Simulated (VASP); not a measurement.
Set up this calculation in VASP 6.6.1, as the native input.

| Quantity | Value |
| --- | --- |
| Task | single point |
| Functional | PBE |
| Potentials or basis | VASP PAW PBE potentials, release 64 (W_sv) |
| Cutoff | 520 eV |
| k mesh | 9 × 9 × 1 |
| Occupations | fermi-dirac, width 0.08 eV |
| Spin | non-collinear spin, zero start, spin-orbit coupling |
| Starting moments | [[0.0, 0.0, 0.0], [0.0, 0.0, 0.0], [0.0, 0.0, 0.0]] μB |
| Dipole correction | yes |
| Further INCAR settings | ALGO = Normal; EDIFF = 1e-06; NBANDS = 55 |

The structure of W lies in POSCAR:

```
W
1.0
    4.5020337158      0.0000000000      0.0000000000
   -2.2510168579      3.8988755666      0.0000000000
    0.0000000000      0.0000000000     17.8379000000
W
3
Direct
    0.1666666667      0.3333333333      0.4737015133
    0.5000000000      1.0000000000      0.4999998315
    0.8333333333      0.6666666667      0.5262986550
```

The input as run:

INCAR

```
SYSTEM = W
PREC     = Accurate       ! precision mode
ENCUT    = 520            ! plane-wave cutoff, eV
EDIFF    = 1E-6           ! SCF threshold, eV
ISMEAR   = -1             ! smearing method
SIGMA    = 0.08           ! smearing width, eV
LREAL    = .FALSE.        ! projectors in reciprocal space
LASPH    = .TRUE.         ! aspherical terms in the spheres
NELM     = 150            ! most SCF steps
ALGO     = Normal         ! electronic algorithm
ISIF     = 2              ! what is computed and relaxed
LWAVE    = .FALSE.        ! write WAVECAR
LCHARG   = .FALSE.        ! write CHGCAR
MAGMOM   = 0 0 0 0 0 0 0 0 0 ! initial moments
LORBIT   = 11             ! projections on sites
LSORBIT  = .TRUE.         ! spin-orbit coupling
GGA_COMPAT= .FALSE.      
LORBMOM  = .TRUE.       
LMAXMIX  = 4              ! l up to which the mixer works
LDIPOL   = .TRUE.       
IDIPOL   = 3            
DIPOL    = 0.5 0.5 0.500
GGA      = PE             ! functional
NBANDS   = 55             ! bands
```

KPOINTS

```
regular mesh
0
G
  9 9 1
  0 0 0
```

Potentials or basis: VASP PAW PBE potentials, release 64 (W_sv).

Launch:

```console
$ cat potpaw_PBE.64/W_sv/POTCAR > POTCAR
$ mpirun -np 1 vasp_ncl > vasp.out
```

It gave:

```json
{
  "Largest force": "0.101 eV/Å",
  "Net moment": "0.00 μB per cell",
  "Valence electrons inside the program's atomic spheres": "W 11.98, 12.13 (each value once)"
}
```

It took 9.1 min on 1 thread of Intel(R) Xeon(R) 6975P-C (Granite Rapids) (shared host), peak memory 1.2 GiB.
